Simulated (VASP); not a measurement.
**C: electric field gradients with PBE**

Crystal: C.

```
C
1.0
    -0.01783    1.77448    1.77448
     1.77448   -0.01783    1.77448
     1.77448    1.77448   -0.01783
C
2
Direct
  0.50000 0.50000 0.50000
  0.75000 0.75000 0.75000
```

This cell differs from its parent crystal: equal xy, yz and zx shear strains of -1 %.

```
Program                : VASP 6.6.1
Task                   : electric field gradients
Functional             : PBE
Potentials or basis    : VASP PAW PBE potentials, release 64 (C)
Cutoff                 : 520 eV
k mesh                 : 20 × 20 × 20
Occupations            : fermi-dirac, width 0.08 eV
Spin                   : no spin polarisation
Dipole correction      : no
Further INCAR settings : ALGO = Normal; EDIFF = 1e-08; NBANDS = 11
```

| Property | Result |
| --- | --- |
| Pressure | 2.6 GPa |
| Largest force | 0.069 eV/Å |
| Band gap on the k mesh | 4.12 eV (least direct gap 5.44 eV) |
| Largest electric field gradient by atom | C -2.2 V/Å² |

Forces on the atoms (eV/Å):
```
C   -0.040 -0.040 -0.040
C    0.040  0.040  0.040
```

Stress tensor (GPa, compression positive):
```
2.60 5.77 5.77
5.77 2.60 5.77
5.77 5.77 2.60
```

Levels at points of the mesh, in eV from the valence-band top:
```
           k point  band 2  band 3  band 4  band 5  band 6  band 7
(0.00, 0.00, 0.00)    0.00    0.00    0.00    5.44    5.44    5.88
(0.50, 0.00, 0.00)  -13.37   -2.78   -2.73    8.33    8.54    9.07
(0.50, 0.50, 0.00)  -12.71   -6.40   -6.19    4.56    4.96   16.78
(0.50, 0.50, 0.50)  -13.39   -2.94   -2.94    8.37    8.37    8.51
```

Electric field gradients, principal values (V/Å²):
```tsv
atom	least	middle	greatest (by size)
1 C	1.120	1.120	-2.239
2 C	1.120	1.120	-2.239
```

Wall time 70 s on 1 thread of Intel(R) Xeon(R) Platinum 8488C (Sapphire Rapids), on a shared host, peak memory 0.18 GiB.

Caveat: the cell differs from its parent crystal (equal xy, yz and zx shear strains of -1 %); without QUAD_EFG the Cq values of the log hold for a quadrupole moment of 1 mb, not for the nuclei. A k mesh can miss the band edges.
